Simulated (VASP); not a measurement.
# W (a cell with a defect) in VASP: notebook

The runs below take W (a cell with a defect) through single point, with PBE+D3(BJ).

All numbers are computed with VASP 6.6.1; they aren't measurements. Logs are shortened: lines on timing, memory, paths and dates and some standing lists are left out, and cuts for length are marked.

## (1) The cell of the first run

The cell holds a defect, 15 atoms: a = 6.320 Å, b = 6.320 Å, c = 6.320 Å, α = 90.00°, β = 90.00°, γ = 90.00°.

## (2) Single point, PBE+D3(BJ)

INCAR

```
SYSTEM = W
PREC = Accurate
ENCUT = 520
EDIFF = 1E-6
ISMEAR = 0
SIGMA = 0.05
LREAL = Auto
LASPH = .TRUE.
NELM = 80
ALGO = Normal
ISIF = 2
LWAVE = .FALSE.
LCHARG = .FALSE.
GGA = PE
IVDW = 12
NBANDS = 118
```

KPOINTS

```
regular mesh
0
G
  3 3 3
  0 0 0
```

POSCAR

```
W
1.0
    6.3200000000      0.0000000000      0.0000000000
    0.0000000000      6.3200000000      0.0000000000
    0.0000000000      0.0000000000      6.3200000000
W
15
Direct
   -0.2473576260      0.2473576260     -0.2473576260
    0.5000000000      0.0000000000      0.0000000000
    0.0000000000      0.5000000000      0.0000000000
    0.0000000000      0.0000000000      0.5000000000
    0.2473576260      0.2473576260      0.2473576260
    0.5000000000      0.5000000000      0.0000000000
    0.5000000000      0.0000000000      0.5000000000
    0.7526423740      0.2473576260      0.2473576260
    0.0000000000      0.5000000000      0.5000000000
    0.2473576260      0.7526423740      0.2473576260
    0.2473576260      0.2473576260      0.7526423740
    0.5000000000      0.5000000000      0.5000000000
    0.7526423740      0.7526423740      0.2473576260
    0.2473576260      0.7526423740      0.7526423740
    0.7526423740      0.7526423740      0.7526423740
```

Potentials or basis: VASP PAW PBE potentials, release 64 (W_sv).

Command:

```console
cat potpaw_PBE.64/W_sv/POTCAR > POTCAR
mpirun -np 1 vasp_std > vasp.out
```

OUTCAR:

```text
SYSTEM = W
   PREC = Accurate
   ENCUT = 520
   EDIFF = 1E-6
   ISMEAR = 0
   LREAL = Auto
   LASPH = .TRUE.
   NELM = 80
   ISIF = 2
   GGA = PE
   IVDW = 12
 IVDW          = 12

 ion  position               nearest neighbor table
   1  0.753  0.247  0.753-   2 2.73   3 2.73   4 2.73   6 2.75   7 2.75   9 2.75  12 2.77  11 3.13
                             8 3.13  15 3.13  15 3.19   8 3.19  11 3.19
   2  0.500  0.000  0.000-   1 2.73   5 2.73   8 2.73  10 2.73  11 2.73  13 2.73  14 2.73  15 2.73
                             6 3.16   7 3.16   7 3.16   6 3.16
   3  0.000  0.500  0.000-   1 2.73   5 2.73   8 2.73  10 2.73  11 2.73  13 2.73  14 2.73  15 2.73
                             9 3.16   6 3.16   9 3.16   6 3.16
   4  0.000  0.000  0.500-   1 2.73   5 2.73   8 2.73  10 2.73  11 2.73  13 2.73  14 2.73  15 2.73
                             9 3.16   7 3.16   9 3.16   7 3.16
   5  0.247  0.247  0.247-   2 2.73   3 2.73   4 2.73   6 2.75   7 2.75   9 2.75  12 2.77  10 3.13
                            11 3.13   8 3.13  10 3.19  11 3.19   8 3.19
   6  0.500  0.500  0.000-   1 2.75   5 2.75   8 2.75  10 2.75  11 2.75  13 2.75  14 2.75  15 2.75
                             2 3.16   3 3.16  12 3.16  12 3.16   2 3.16   3 3.16
   7  0.500  0.000  0.500-   1 2.75   5 2.75   8 2.75  10 2.75  11 2.75  13 2.75  14 2.75  15 2.75
                             2 3.16   4 3.16  12 3.16   2 3.16  12 3.16   4 3.16
   8  0.753  0.247  0.247-   2 2.73   3 2.73   4 2.73   6 2.75   7 2.75   9 2.75  12 2.77   1 3.13
                             5 3.13  13 3.13  13 3.19   1 3.19   5 3.19
   9  0.000  0.500  0.500-   1 2.75   5 2.75   8 2.75  10 2.75  11 2.75  13 2.75  14 2.75  15 2.75
                             3 3.16   4 3.16  12 3.16   3 3.16   4 3.16  12 3.16
  10  0.247  0.753  0.247-   2 2.73   3 2.73   4 2.73   6 2.75   7 2.75   9 2.75  12 2.77   5 3.13
                            13 3.13  14 3.13  13 3.19  14 3.19   5 3.19
  11  0.247  0.247  0.753-   2 2.73   3 2.73   4 2.73   6 2.75   7 2.75   9 2.75  12 2.77   1 3.13
                             5 3.13  14 3.13   1 3.19  14 3.19   5 3.19
  12  0.500  0.500  0.500-   1 2.77   5 2.77   8 2.77  10 2.77  11 2.77  13 2.77  14 2.77  15 2.77
                             9 3.16   7 3.16   6 3.16   6 3.16   7 3.16   9 3.16
  13  0.753  0.753  0.247-   2 2.73   3 2.73   4 2.73   6 2.75   7 2.75   9 2.75  12 2.77  10 3.13
                             8 3.13  15 3.13  15 3.19   8 3.19  10 3.19
  14  0.247  0.753  0.753-   2 2.73   3 2.73   4 2.73   6 2.75   7 2.75   9 2.75  12 2.77  11 3.13
                            10 3.13  15 3.13  15 3.19  10 3.19  11 3.19
  15  0.753  0.753  0.753-   2 2.73   3 2.73   4 2.73   6 2.75   7 2.75   9 2.75  12 2.77   1 3.13
                            13 3.13  14 3.13  13 3.19   1 3.19  14 3.19

  LATTYP: Found a simple cubic cell.
 ALAT       =     6.3200000000

  Lattice vectors:

 A1 = (   6.3200000000,   0.0000000000,   0.0000000000)
 A2 = (   0.0000000000,   6.3200000000,   0.0000000000)
 A3 = (   0.0000000000,   0.0000000000,   6.3200000000)

Analysis of symmetry for initial positions (statically):
=====================================================================
 Subroutine PRICEL returns:
 Original cell was already a primitive cell.

 Routine SETGRP: Setting up the symmetry group for a
 simple cubic supercell.

 Subroutine GETGRP returns: Found 48 space group operations
 (whereof 48 operations were pure point group operations)
 out of a pool of 48 trial point group operations.

The static configuration has the point symmetry O_h .

Analysis of symmetry for dynamics (positions and initial velocities):
=====================================================================
 Subroutine PRICEL returns:
 Original cell was already a primitive cell.

 Routine SETGRP: Setting up the symmetry group for a
 simple cubic supercell.

 Subroutine GETGRP returns: Found 48 space group operations
 (whereof 48 operations were pure point group operations)
 out of a pool of 48 trial point group operations.

The dynamic configuration has the point symmetry O_h .

 Subroutine INISYM returns: Found 48 space group operations
 (whereof 48 operations are pure point group operations),
 and found     1 'primitive' translations

----------------------------------------------------------------------------------------

                                     Primitive cell

  volume of cell :     252.4360

  direct lattice vectors                    reciprocal lattice vectors
     6.320000000  0.000000000  0.000000000     0.158227848  0.000000000  0.000000000
     0.000000000  6.320000000  0.000000000     0.000000000  0.158227848  0.000000000
     0.000000000  0.000000000  6.320000000     0.000000000  0.000000000  0.158227848

  length of vectors
     6.320000000  6.320000000  6.320000000     0.158227848  0.158227848  0.158227848

  position of ions in fractional coordinates (direct lattice)
     0.752642374  0.247357626  0.752642374
     0.500000000  0.000000000  0.000000000
     0.000000000  0.500000000  0.000000000
     0.000000000  0.000000000  0.500000000
     0.247357626  0.247357626  0.247357626
     0.500000000  0.500000000  0.000000000
     0.500000000  0.000000000  0.500000000
     0.752642374  0.247357626  0.247357626
     0.000000000  0.500000000  0.500000000
     0.247357626  0.752642374  0.247357626
     0.247357626  0.247357626  0.752642374
     0.500000000  0.500000000  0.500000000
     0.752642374  0.752642374  0.247357626
     0.247357626  0.752642374  0.752642374
     0.752642374  0.752642374  0.752642374

  ion indices of the primitive-cell ions
   primitive index   ion index
                 1           1
                 2           2
                 3           3
                 4           4
                 5           5
                 6           6
                 7           7
                 8           8
                 9           9
                10          10
                11          11
                12          12
                13          13
                14          14
                15          15

----------------------------------------------------------------------------------------

 KPOINTS: regular mesh

Automatic generation of k-mesh.
 Grid dimensions read from file:
 generate k-points for:    3    3    3

 Generating k-lattice:

  Cartesian coordinates                     Fractional coordinates (reciprocal lattice)
     0.052742616  0.000000000  0.000000000     0.333333333  0.000000000  0.000000000
     0.000000000  0.052742616  0.000000000     0.000000000  0.333333333  0.000000000
     0.000000000  0.000000000  0.052742616     0.000000000  0.000000000  0.333333333

  Length of vectors
     0.052742616  0.052742616  0.052742616

  Shift w.r.t. Gamma in fractional coordinates (k-lattice)
     0.000000000  0.000000000  0.000000000

 Subroutine IBZKPT returns following result:
 ===========================================

 Found      4 irreducible k-points:

 Following reciprocal coordinates:
            Coordinates               Weight
  0.000000  0.000000  0.000000      1.000000
  0.333333  0.000000  0.000000      6.000000
  0.333333  0.333333  0.000000     12.000000
  0.333333  0.333333  0.333333      8.000000
   k-points           NKPTS =      4   k-points in BZ     NKDIM =      4   number of bands    NBANDS=    118
   number of dos      NEDOS =    301   number of ions     NIONS =     15
   total plane-waves  NPLWV = 110592
   dimension x,y,z NGX =    48 NGY =   48 NGZ =   48
   dimension x,y,z NGXF=    96 NGYF=   96 NGZF=   96
   ions per type =              15
   NGX,Y,Z   is equivalent  to a cutoff of  12.63, 12.63, 12.63 a.u.
   NGXF,Y,Z  is equivalent  to a cutoff of  25.25, 25.25, 25.25 a.u.
 SYSTEM =  W
   PREC   = accura    normal or accurate (medium, high low for compatibility)
   ISTART =      0    job   : 0-new  1-cont  2-samecut
   ICHARG =      2    charge: 1-file 2-atom 10-const
   ISPIN  =      1    spin polarized calculation?
   LNONCOLLINEAR =      F non collinear calculations
   LSORBIT =      F    spin-orbit coupling
   LASPH  =      T    aspherical Exc in radial PAW
   ENCUT  =  520.0 eV  38.22 Ry    6.18 a.u.  11.75 11.75 11.75*2*pi/ulx,y,z
   NELM   =     80;   NELMIN=  2; NELMDL= -5     # of ELM steps
   EDIFF  = 0.1E-05   stopping-criterion for ELM
   LREAL  =      T    real-space projection
   EDIFFG = 0.1E-04   stopping-criterion for IOM
   NSW    =      0    number of steps for IOM
   IBRION =     -1    ionic relax: 0-MD 1-quasi-New 2-CG
   NFREE  =      0    steps in history (QN), initial steepest desc. (CG)
   ISIF   =      2    stress and relaxation
   ISYM   =      2    0-nonsym 1-usesym 2-fastsym
   POTIM  = 0.5000    time-step for ionic-motion
   TEBEG  =    0.0;   TEEND  =   0.0 temperature during run
   PSTRESS=    0.0 pullay stress
   NELECT =     210.0000    total number of electrons
   NUPDOWN=      -1.0000    fix difference up-down
   EMIN   =  10.00;   EMAX   =-10.00  energy-range for DOS
   EFERMI =   0.00;   METHOD = LEGACY
   ISMEAR =     0;   SIGMA  =   0.05  broadening in eV -4-tet -1-fermi 0-gaus
   EFERMI_NEDOS =   21; number of points for ismear=-14 and -15
   IALGO  =     38    algorithm
   IMIX   =      4    mixing-type and parameters
     AMIX     =   0.40;   BMIX     =  1.00
     AMIX_MAG =   1.60;   BMIX_MAG =  1.00
  volume/ion in A,a.u.               =      16.83       113.57
  Fermi-wavevector in a.u.,A,eV,Ry     =   1.539681  2.909576 32.254225  2.370619
  Thomas-Fermi vector in A             =   2.645875
   LORBIT       =      0    0 simple, 1 ext, 2 COOP (PROOUT), +10 PAW based schemes
   GGA     = PE    functional components
   LHFCALC =     F    Hartree Fock is set to
   AEXX    =    0.0000 exact exchange contribution
   IVDW    =    12    specifies the selected vdW correction
   LEPSILON=     F    determine dielectric tensor
   LRPA    =     F    only Hartree local field effects (RPA)
 non-spin polarized calculation
 Gauss-broadening in eV      SIGMA  =   0.05
  energy-cutoff  :      520.00
  volume of cell :      252.44
 maximum number of plane-waves:      6859
 NGX is ok and might be reduce to    48

 number of electron     210.0000005 magnetization

 Free energy of the ion-electron system (eV)
  ---------------------------------------------------
  ext. energy  EPLUGINS =         0.00000000
  ---------------------------------------------------
  free energy    TOTEN  =      -190.81950258 eV

  energy without entropy =     -190.80104991  energy(sigma->0) =     -190.81027625

 E-fermi :  10.2466     XC(G=0): -13.2208

 val. band max:       10.1847355132   @ k =   0.0000   0.0000   0.0000
 cond. band min:      10.2577786472   @ k =   0.3333   0.3333   0.0000
 fundamental gap:      0.0730431340
 Fermi energy:        10.2465992920

 k-point     1 :       0.0000    0.0000    0.0000
  band No.  band energies     occupation
      1     -63.6469      2.00000
      2     -63.5743      2.00000
      3     -63.5743      2.00000
      4     -63.5743      2.00000
      5     -63.5652      2.00000
      6     -63.5652      2.00000
[... 109 lines left out ...]
    116      11.9351      0.00000
    117      12.2097      0.00000

 k-point     2 :       0.3333    0.0000    0.0000
  band No.  band energies     occupation
      1     -63.6336      2.00000
      2     -63.5972      2.00000
      3     -63.5721      2.00000
      4     -63.5721      2.00000
      5     -63.5674      2.00000
      6     -63.5674      2.00000
[... 109 lines left out ...]
    116      12.0256      0.00000
    117      12.4104      0.00000

 k-point     3 :       0.3333    0.3333    0.0000
  band No.  band energies     occupation
      1     -63.6220      2.00000
      2     -63.5945      2.00000
      3     -63.5878      2.00000
      4     -63.5747      2.00000
      5     -63.5699      2.00000
      6     -63.5651      2.00000
[... 109 lines left out ...]
    116      12.0924      0.00000
    117      12.2363      0.00000

 k-point     4 :       0.3333    0.3333    0.3333
  band No.  band energies     occupation
      1     -63.6119      2.00000
      2     -63.5889      2.00000
      3     -63.5889      2.00000
      4     -63.5787      2.00000
      5     -63.5720      2.00000
      6     -63.5720      2.00000
[... 109 lines left out ...]
    116      12.6371      0.00000
    117      12.6399      0.00000
 [bands above 117 left out]

------------------------ aborting loop because EDIFF is reached ----------------------------------------

 Edisp (eV)   -9.80585

 E8    (eV) :    -5.0261

  FORCE on cell =-STRESS in cart. coord.  units (eV):
  Direction    XX          YY          ZZ          XY          YZ          ZX
  --------------------------------------------------------------------------------------
  -------------------------------------------------------------------------------------
  Total     -10.26669   -10.26669   -10.26669     0.00000    -0.00000     0.00000
  in kB     -65.16133   -65.16133   -65.16133     0.00000    -0.00000     0.00000
  external pressure =      -65.16 kB  Pullay stress =        0.00 kB

 VOLUME and BASIS-vectors are now :
 -----------------------------------------------------------------------------
  energy-cutoff  :      520.00
  volume of cell :      252.44
      direct lattice vectors                 reciprocal lattice vectors
     6.320000000  0.000000000  0.000000000     0.158227848  0.000000000  0.000000000
     0.000000000  6.320000000  0.000000000     0.000000000  0.158227848  0.000000000
     0.000000000  0.000000000  6.320000000     0.000000000  0.000000000  0.158227848

 POSITION                                       TOTAL-FORCE (eV/Angst)
 -----------------------------------------------------------------------------------
      4.75670      1.56330      4.75670        -0.001851      0.001851     -0.001851
      3.16000      0.00000      0.00000        -0.000000      0.000000     -0.000000
      0.00000      3.16000      0.00000        -0.000000      0.000000     -0.000000
      0.00000      0.00000      3.16000        -0.000000      0.000000     -0.000000
      1.56330      1.56330      1.56330         0.001851      0.001851      0.001851
      3.16000      3.16000      0.00000        -0.000000      0.000000     -0.000000
      3.16000      0.00000      3.16000        -0.000000      0.000000     -0.000000
      4.75670      1.56330      1.56330        -0.001851      0.001851      0.001851
      0.00000      3.16000      3.16000        -0.000000      0.000000     -0.000000
      1.56330      4.75670      1.56330         0.001851     -0.001851      0.001851
      1.56330      1.56330      4.75670         0.001851      0.001851     -0.001851
      3.16000      3.16000      3.16000        -0.000000      0.000000     -0.000000
      4.75670      4.75670      1.56330        -0.001851     -0.001851      0.001851
      1.56330      4.75670      4.75670         0.001851     -0.001851     -0.001851
      4.75670      4.75670      4.75670        -0.001851     -0.001851     -0.001851
 -----------------------------------------------------------------------------------
    total drift:                                0.000000      0.000000      0.000000

  FREE ENERGIE OF THE ION-ELECTRON SYSTEM (eV)
  ---------------------------------------------------
  free  energy   TOTEN  =      -200.6253543189 eV

  energy  without entropy=     -200.6069016495  energy(sigma->0) =     -200.61612798
```

Run time: 6.5 min. Hardware: 1 thread of Oxide Virtual Turin-like, shared host; peak memory 0.32 GiB.

Results:

```yaml
Free_energy: -200.6254 eV
Pressure: -6.5 GPa
Largest_force: 0.003 eV/Å
Band_gap_on_the_k_mesh: zero (bands 105 and 106 overlap by 0.01 eV)
Dispersion_energy_per_atom: -0.654 eV
```

Forces on the atoms (eV/Å):
```
W   -0.002  0.002 -0.002
W    0.000  0.000  0.000
W    0.000  0.000  0.000
W    0.000  0.000  0.000
W    0.002  0.002  0.002
W    0.000  0.000  0.000
W    0.000  0.000  0.000
W   -0.002  0.002  0.002
W    0.000  0.000  0.000
W    0.002 -0.002  0.002
W    0.002  0.002 -0.002
W    0.000  0.000  0.000
W   -0.002 -0.002  0.002
W    0.002 -0.002 -0.002
W   -0.002 -0.002 -0.002
```

Caveat: spin-orbit coupling is left out, which moves the levels of the heavy elements.

## (3) Single point, PBE+D3(BJ)

INCAR

```
PREC = Accurate
ENCUT = 520
EDIFF = 1E-6
ISMEAR = 0
SIGMA = 0.05
LREAL = Auto
LASPH = T
NELM = 80
ALGO = Normal
ISIF = 2
LWAVE = F
LCHARG = F
GGA = PE
IVDW = 12
NBANDS = 118
```

KPOINTS

```
regular mesh
0
Gamma
  3 3 3
```

POSCAR

```
W
1.0
    6.3200000000      0.0000000000      0.0000000000
    0.0000000000      6.3200000000      0.0000000000
    0.0000000000      0.0000000000      6.3200000000
W
15
Direct
   -0.2473575949      0.2473575949     -0.2473575949
    0.5000000000      0.0000000000      0.0000000000
    0.0000000000      0.5000000000      0.0000000000
    0.0000000000      0.0000000000      0.5000000000
    0.2473575949      0.2473575949      0.2473575949
    0.5000000000      0.5000000000      0.0000000000
    0.5000000000      0.0000000000      0.5000000000
    0.7526424051      0.2473575949      0.2473575949
    0.0000000000      0.5000000000      0.5000000000
    0.2473575949      0.7526424051      0.2473575949
    0.2473575949      0.2473575949      0.7526424051
    0.5000000000      0.5000000000      0.5000000000
    0.7526424051      0.7526424051      0.2473575949
    0.2473575949      0.7526424051      0.7526424051
    0.7526424051      0.7526424051      0.7526424051
```

Potentials or basis: VASP PAW PBE potentials, release 64 (W_sv).

Command:

```console
cat potpaw_PBE.64/W_sv/POTCAR > POTCAR
mpirun -np 1 vasp_std > vasp.out
```

It took 6 min on 1 thread of Oxide Virtual Turin-like, shared host; peak memory 0.32 GiB.

Results (log left out):

```yaml
Free_energy: -200.6254 eV
Pressure: -6.5 GPa
Largest_force: 0.003 eV/Å
Band_gap_on_the_k_mesh: zero (bands 105 and 106 overlap by 0.01 eV)
Dispersion_energy_per_atom: -0.654 eV
```

Forces on the atoms (eV/Å):
```
W   -0.002  0.002 -0.002
W    0.000  0.000  0.000
W    0.000  0.000  0.000
W    0.000  0.000  0.000
W    0.002  0.002  0.002
W    0.000  0.000  0.000
W    0.000  0.000  0.000
W   -0.002  0.002  0.002
W    0.000  0.000  0.000
W    0.002 -0.002  0.002
W    0.002  0.002 -0.002
W    0.000  0.000  0.000
W   -0.002 -0.002  0.002
W    0.002 -0.002 -0.002
W   -0.002 -0.002 -0.002
```

Levels at points of the mesh, in eV from the Fermi level:
```
           k point  band 101  band 102  band 103  band 104  band 105  band 106  band 107  band 108  band 109  band 110
(0.00, 0.00, 0.00)     -0.15     -0.15     -0.06     -0.06     -0.06      1.06      1.06      1.06      1.13      1.13
```

Caveat: spin-orbit coupling is left out, which moves the levels of the heavy elements.

The gap in the log of VASP goes by the Fermi energy; the results here count the filled bands.